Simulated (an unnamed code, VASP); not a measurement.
**One calculation of BN, two programs**

```
B N
1.0
     2.50098    0.00000    0.00000
    -1.25049    2.16591    0.00000
     0.00000    0.00000    6.87416
B N
2 2
Direct
  0.33333 0.66667 0.25000
  0.66667 0.33333 0.75000
  0.36022 0.59321 0.75000
  0.66667 0.33333 0.25000
```

Alike in both runs: task single point; functional r2SCAN; k mesh 12 × 12 × 4; occupations gaussian, width 0.05 eV; no spin polarisation.

```csv
,VASP,unnamed code
version,VASP 6.6.1,unnamed code
potentials or method,"VASP PAW PBE potentials, release 64 (B, N)","scalar-relativistic, plane waves, PAW"
plane-wave cutoff (eV),520,500
valence electrons in the cell,16,16
```

|  | VASP | unnamed code | unnamed code less VASP |
| --- | --- | --- | --- |
| gap on the k mesh at the Fermi level (eV) | 3.17 | 3.14 | -0.035 |
| least direct gap on the mesh (eV) | 4.28 | 4.29 | +0.012 |
| pressure (GPa) | 11.7 | 11.4 | -0.30 |
| traceless stress, the component that is largest in VASP (GPa) | 17.81 | 17.48 | -0.330 |
| rms of the force components (eV/Å) | 5.305 | 5.311 | +0.0065 |

VASP's potentials were made for PBE, not for r2SCAN. Atom by atom the forces differ by 0.008 eV/Å (rms over components).

Cost of the runs:

|  | VASP | unnamed code |
| --- | --- | --- |
| wall time | not given | 17 s |
| run on | 1 core | 1 thread |
| processor | Intel Xeon 6975P-C (Granite Rapids) | Intel Xeon Platinum 8488C (Sapphire Rapids) |
| launch command | `mpirun -np 1 vasp_std > vasp.out` | `dft run input.yaml --threads 1 --pin off --max-ram 2560MiB --backend cpu --events-out ev --progress --plain --runs-dir out` |

Each run was timed once on a host shared with other jobs, which can slow it. A run may also have computed things that aren't shown. The unnamed code was a development build. These times show the scale of the cost.
